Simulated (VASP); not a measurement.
# Br (Im-3m) in VASP: further runs

Runs on Br. Level: PBE. Tasks: single point.

Program: VASP 6.6.1. These are calculated values, not measurements. Logs are shortened: lines on timing, memory, paths and dates and some standing lists are left out, and cuts for length are marked.

## 1. The cell of the first run

Symmetry: Im-3m, No. 229, cubic system. Conventional cell: a = 3.749 Å, b = 3.749 Å, c = 3.749 Å, α = 90.00°, β = 90.00°, γ = 90.00°. Br (site symmetry m-3m) has 14 Br at 3.25 to 3.75 Å within 4.3 Å.

## 2. Single point, PBE

File INCAR:

```
PREC = Accurate
ENCUT = 500
EDIFF = 1E-6
ISMEAR = 0
SIGMA = 0.02
LREAL = F
LASPH = T
NELM = 120
ALGO = Normal
ISIF = 2
LWAVE = F
LCHARG = T
GGA = PE
LELF = T
LVHAR = T
NBANDS = 10
GGA_COMPAT = F
```

File KPOINTS:

```
regular mesh
0
Gamma
  16 16 16
```

File POSCAR:

```
Br
1.0
    1.8743843218      1.8743843218      1.8743843218
   -1.8743843218      1.8743843218      1.8743843218
   -1.8743843218     -1.8743843218      1.8743843218
Br
1
Direct
    0.0000000000      0.0000000000      0.0000000000
```

Potentials or basis: VASP PAW PBE potentials, release 64 (Br).

Launch:

```console
> cat potpaw_PBE.64/Br/POTCAR > POTCAR
> mpirun -np 1 vasp_std > vasp.out
```

OUTCAR:

```text
PREC = Accurate
   ENCUT = 500
   EDIFF = 1E-6
   ISMEAR = 0
   LREAL = F
   LASPH = T
   NELM = 120
   ISIF = 2
   GGA = PE

 ion  position               nearest neighbor table
   1  0.000  0.000  0.000-

  LATTYP: Found a body centered cubic cell.
 ALAT       =     3.7487686436

  Lattice vectors:

 A1 = (   1.8743843218,  -1.8743843218,  -1.8743843218)
 A2 = (   1.8743843218,   1.8743843218,   1.8743843218)
 A3 = (  -1.8743843218,  -1.8743843218,   1.8743843218)

Analysis of symmetry for initial positions (statically):
=====================================================================
 Subroutine PRICEL returns:
 Original cell was already a primitive cell.

 Routine SETGRP: Setting up the symmetry group for a
 body centered cubic supercell.

 Subroutine GETGRP returns: Found 48 space group operations
 (whereof 48 operations were pure point group operations)
 out of a pool of 48 trial point group operations.

The static configuration has the point symmetry O_h .

Analysis of symmetry for dynamics (positions and initial velocities):
=====================================================================
 Subroutine PRICEL returns:
 Original cell was already a primitive cell.

 Routine SETGRP: Setting up the symmetry group for a
 body centered cubic supercell.

 Subroutine GETGRP returns: Found 48 space group operations
 (whereof 48 operations were pure point group operations)
 out of a pool of 48 trial point group operations.

The dynamic configuration has the point symmetry O_h .

 Subroutine INISYM returns: Found 48 space group operations
 (whereof 48 operations are pure point group operations),
 and found     1 'primitive' translations

----------------------------------------------------------------------------------------

                                     Primitive cell

  volume of cell :      26.3412

  direct lattice vectors                    reciprocal lattice vectors
     1.874384322  1.874384322  1.874384322     0.266754259  0.000000000  0.266754259
    -1.874384322  1.874384322  1.874384322    -0.266754259  0.266754259  0.000000000
    -1.874384322 -1.874384322  1.874384322     0.000000000 -0.266754259  0.266754259

  length of vectors
     3.246528878  3.246528878  3.246528878     0.377247490  0.377247490  0.377247490

  position of ions in fractional coordinates (direct lattice)
     0.000000000  0.000000000  0.000000000

  ion indices of the primitive-cell ions
   primitive index   ion index
                 1           1

----------------------------------------------------------------------------------------

 KPOINTS: regular mesh

Automatic generation of k-mesh.
 Grid dimensions read from file:
 generate k-points for:   16   16   16

 Generating k-lattice:

  Cartesian coordinates                     Fractional coordinates (reciprocal lattice)
     0.016672141  0.000000000  0.016672141     0.062500000  0.000000000  0.000000000
    -0.016672141  0.016672141  0.000000000     0.000000000  0.062500000  0.000000000
     0.000000000 -0.016672141  0.016672141     0.000000000  0.000000000  0.062500000

  Length of vectors
     0.023577968  0.023577968  0.023577968

  Shift w.r.t. Gamma in fractional coordinates (k-lattice)
     0.000000000  0.000000000  0.000000000

 Subroutine IBZKPT returns following result:
 ===========================================

 Found    145 irreducible k-points:

 Following reciprocal coordinates:
            Coordinates               Weight
  0.000000  0.000000  0.000000      1.000000
  0.062500  0.000000  0.000000     12.000000
  0.125000  0.000000  0.000000     12.000000
  0.187500  0.000000  0.000000     12.000000
  0.250000  0.000000  0.000000     12.000000
  0.312500  0.000000  0.000000     12.000000
[... 16 lines left out ...]
  0.375000  0.187500  0.000000     24.000000
  0.437500  0.187500  0.000000     48.000000
 [... further k-points ...]
   k-points           NKPTS =    145   k-points in BZ     NKDIM =    145   number of bands    NBANDS=     10
   number of dos      NEDOS =    301   number of ions     NIONS =      1
   total plane-waves  NPLWV =  13824
   dimension x,y,z NGX =    24 NGY =   24 NGZ =   24
   dimension x,y,z NGXF=    48 NGYF=   48 NGZF=   48
   ions per type =               1
   NGX,Y,Z   is equivalent  to a cutoff of  12.29, 12.29, 12.29 a.u.
   NGXF,Y,Z  is equivalent  to a cutoff of  24.58, 24.58, 24.58 a.u.
 SYSTEM =  unknown system
   PREC   = accura    normal or accurate (medium, high low for compatibility)
   ISTART =      0    job   : 0-new  1-cont  2-samecut
   ICHARG =      2    charge: 1-file 2-atom 10-const
   ISPIN  =      1    spin polarized calculation?
   LNONCOLLINEAR =      F non collinear calculations
   LSORBIT =      F    spin-orbit coupling
   LASPH  =      T    aspherical Exc in radial PAW
   ENCUT  =  500.0 eV  36.75 Ry    6.06 a.u.   5.92  5.92  5.92*2*pi/ulx,y,z
   NELM   =    120;   NELMIN=  2; NELMDL= -5     # of ELM steps
   EDIFF  = 0.1E-05   stopping-criterion for ELM
   LREAL  =      F    real-space projection
   EDIFFG = 0.1E-04   stopping-criterion for IOM
   NSW    =      0    number of steps for IOM
   IBRION =     -1    ionic relax: 0-MD 1-quasi-New 2-CG
   NFREE  =      0    steps in history (QN), initial steepest desc. (CG)
   ISIF   =      2    stress and relaxation
   ISYM   =      2    0-nonsym 1-usesym 2-fastsym
   POTIM  = 0.5000    time-step for ionic-motion
   TEBEG  =    0.0;   TEEND  =   0.0 temperature during run
   PSTRESS=    0.0 pullay stress
   NELECT =       7.0000    total number of electrons
   NUPDOWN=      -1.0000    fix difference up-down
   EMIN   =  10.00;   EMAX   =-10.00  energy-range for DOS
   EFERMI =   0.00;   METHOD = LEGACY
   ISMEAR =     0;   SIGMA  =   0.02  broadening in eV -4-tet -1-fermi 0-gaus
   EFERMI_NEDOS =   21; number of points for ismear=-14 and -15
   IALGO  =     38    algorithm
   IMIX   =      4    mixing-type and parameters
     AMIX     =   0.40;   BMIX     =  1.00
     AMIX_MAG =   1.60;   BMIX_MAG =  1.00
  volume/ion in A,a.u.               =      26.34       177.76
  Fermi-wavevector in a.u.,A,eV,Ry     =   1.052516  1.988968 15.072408  1.107791
  Thomas-Fermi vector in A             =   2.187602
   LORBIT       =      0    0 simple, 1 ext, 2 COOP (PROOUT), +10 PAW based schemes
   GGA     = PE    functional components
   LHFCALC =     F    Hartree Fock is set to
   AEXX    =    0.0000 exact exchange contribution
   IVDW    =     0    specifies the selected vdW correction
   LEPSILON=     F    determine dielectric tensor
   LRPA    =     F    only Hartree local field effects (RPA)
 non-spin polarized calculation
 Gauss-broadening in eV      SIGMA  =   0.02
  energy-cutoff  :      500.00
  volume of cell :       26.34
 maximum number of plane-waves:       691
   NGX = 11   NGY = 11   NGZ = 11

 number of electron       6.9999999 magnetization

 Free energy of the ion-electron system (eV)
  ---------------------------------------------------
  ext. energy  EPLUGINS =         0.00000000
  ---------------------------------------------------
  free energy    TOTEN  =        -1.00974863 eV

  energy without entropy =       -1.00907927  energy(sigma->0) =       -1.00941395

 E-fermi :   1.6885     XC(G=0):  -9.3088

 val. band max:        1.6874374744   @ k =  -0.4375   0.1875  -0.0000
 cond. band min:       1.6899325612   @ k =   0.1875   0.1250   0.1250
 fundamental gap:      0.0024950868
 Fermi energy:         1.6885115976

 k-point     1 :       0.0000    0.0000    0.0000
  band No.  band energies     occupation
      1     -13.7261      2.00000
      2       2.4110      0.00000
      3       2.4110      0.00000
      4       2.4110      0.00000
      5       9.5434      0.00000
      6      14.3545      0.00000
      7      14.3545      0.00000
      8      14.3545      0.00000
      9      17.0150      0.00000
     10      17.0150      0.00000

 k-point     2 :       0.0625    0.0000    0.0000
  band No.  band energies     occupation
      1     -13.6816      2.00000
      2       2.1158      0.00000
      3       2.3376      0.00000
      4       2.4014      0.00000
      5       9.8265      0.00000
      6      14.1294      0.00000
      7      14.2435      0.00000
      8      14.5758      0.00000
      9      16.5099      0.00000
     10      16.8859      0.00000

 k-point     3 :       0.1250    0.0000    0.0000
  band No.  band energies     occupation
      1     -13.5515      2.00000
      2       1.3693      2.00000
      3       2.1378      0.00000
      4       2.3737      0.00000
      5      10.4572      0.00000
      6      13.6013      0.00000
      7      13.8628      0.00000
      8      15.2188      0.00000
      9      16.1599      0.00000
     10      16.6660      0.00000

 k-point     4 :       0.1875    0.0000    0.0000
  band No.  band energies     occupation
      1     -13.3464      2.00000
      2       0.4125      2.00000
      3       1.8605      0.00000
      4       2.3315      0.00000
      5      10.8559      0.00000
      6      12.9905      0.00000
      7      13.6822      0.00000
      8      16.2314      0.00000
      9      16.4162      0.00000
     10      16.5536      0.00000
[... 222 lines left out ...]
 k-point    22 :      -0.4375    0.1250    0.0000
  band No.  band energies     occupation
      1     -12.2156      2.00000
      2      -2.6943      2.00000
      3       0.3811      2.00000
      4       1.8267      0.00000
      5       9.9579      0.00000
      6      11.8118      0.00000
      7      16.4272      0.00000
      8      17.0670      0.00000
      9      20.1634      0.00000
     10      20.9636      0.00000

 k-point    23 :       0.3750    0.1875    0.0000
  band No.  band energies     occupation
      1     -12.7364      2.00000
      2      -1.3296      2.00000
      3       0.8431      2.00000
      4       1.8869      0.00000
      5      11.1853      0.00000
      6      12.2270      0.00000
      7      14.0604      0.00000
      8      16.0733      0.00000
      9      18.9394      0.00000
     10      19.9089      0.00000

 k-point    24 :       0.4375    0.1875    0.0000
  band No.  band energies     occupation
      1     -12.4911      2.00000
      2      -1.8370      2.00000
      3       0.3610      2.00000
      4       1.7886      0.00000
      5      10.9264      0.00000
      6      12.2252      0.00000
      7      14.6255      0.00000
      8      16.5862      0.00000
      9      19.3905      0.00000
     10      20.7023      0.00000

 [... further k-points ...]

------------------------ aborting loop because EDIFF is reached ----------------------------------------

  FORCE on cell =-STRESS in cart. coord.  units (eV):
  Direction    XX          YY          ZZ          XY          YZ          ZX
  --------------------------------------------------------------------------------------
  -------------------------------------------------------------------------------------
  Total        0.0514131      0.0514131      0.0514131      0.0000000     -0.0000000      0.0000000
  in kB        3.1271475      3.1271475      3.1271475      0.0000000     -0.0000000      0.0000000
  external PRESSURE =       3.1271475 kB  Pullay stress =       0.0000000 kB

 VOLUME and BASIS-vectors are now :
 -----------------------------------------------------------------------------
  energy-cutoff  :      500.00
  volume of cell :       26.34
      direct lattice vectors                 reciprocal lattice vectors
     1.874384322  1.874384322  1.874384322     0.266754259  0.000000000  0.266754259
    -1.874384322  1.874384322  1.874384322    -0.266754259  0.266754259  0.000000000
    -1.874384322 -1.874384322  1.874384322     0.000000000 -0.266754259  0.266754259

 POSITION                                       TOTAL-FORCE (eV/Angst)
 -----------------------------------------------------------------------------------
      0.00000      0.00000      0.00000        -0.000000      0.000000     -0.000000
 -----------------------------------------------------------------------------------
    total drift:                               -0.000000     -0.000000     -0.000000

  FREE ENERGIE OF THE ION-ELECTRON SYSTEM (eV)
  ---------------------------------------------------
  free  energy   TOTEN  =        -1.0097486319 eV

  energy  without entropy=       -1.0090792681  energy(sigma->0) =       -1.00941395
```

It took 12 s on 1 thread of Intel Xeon 8481C, shared host; peak memory 0.16 GiB.

What came out:

```yaml
Free_energy: -1.0097 eV
Pressure: 0.3 GPa
Band_gap_on_the_k_mesh: zero (an odd number of electrons rules out a gap without spin polarisation)
```

Caveat: an odd number of electrons without spin polarisation forces a metal; a magnetic or distorted state may lie lower.

## 3. Single point, PBE

This run uses another cell than the first one, of 26.61 Å³/atom.

File INCAR:

```
PREC = Accurate ; ENCUT = 500
EDIFF = 1E-6 ; ISMEAR = 0
SIGMA = 0.02 ; LREAL = False
LASPH = True ; NELM = 120
ALGO = Normal ; ISIF = 2
LWAVE = False ; LCHARG = True
GGA = PE ; LELF = True
LVHAR = True ; NBANDS = 10
GGA_COMPAT = False
```

KPOINTS is that of step 2.

File POSCAR:

```
Br
1.0
    1.8806742493      1.8806742493      1.8806742493
   -1.8806742493      1.8806742493      1.8806742493
   -1.8806742493     -1.8806742493      1.8806742493
Br
1
Direct
    0.0000000000      0.0000000000      0.0000000000
```

Potentials or basis: VASP PAW PBE potentials, release 64 (Br).

Launch:

```console
> cat potpaw_PBE.64/Br/POTCAR > POTCAR
> mpirun -np 1 vasp_std > vasp.out
```

Wall time 15 s (1 thread of Intel Xeon 8481C, shared host); peak memory 0.16 GiB.

Results (log left out):

| Quantity | Value |
| --- | --- |
| Free energy | -1.0100 eV |
| Pressure | 0.0 GPa |
| Band gap on the k mesh | zero (an odd number of electrons rules out a gap without spin polarisation) |

Levels at points of the mesh, in eV from the Fermi level:
```tsv
k point	band 2	band 3	band 4	band 5	band 6	band 7
(0.00, 0.00, 0.00)	0.71	0.71	0.71	7.80	12.66	12.66
(0.50, 0.00, 0.00)	-4.50	-0.79	0.45	7.56	9.65	16.04
(0.50, 0.50, 0.50)	-2.57	-2.57	-2.57	6.44	6.44	19.84
```

Caveat: an odd number of electrons without spin polarisation forces a metal; a magnetic or distorted state may lie lower.
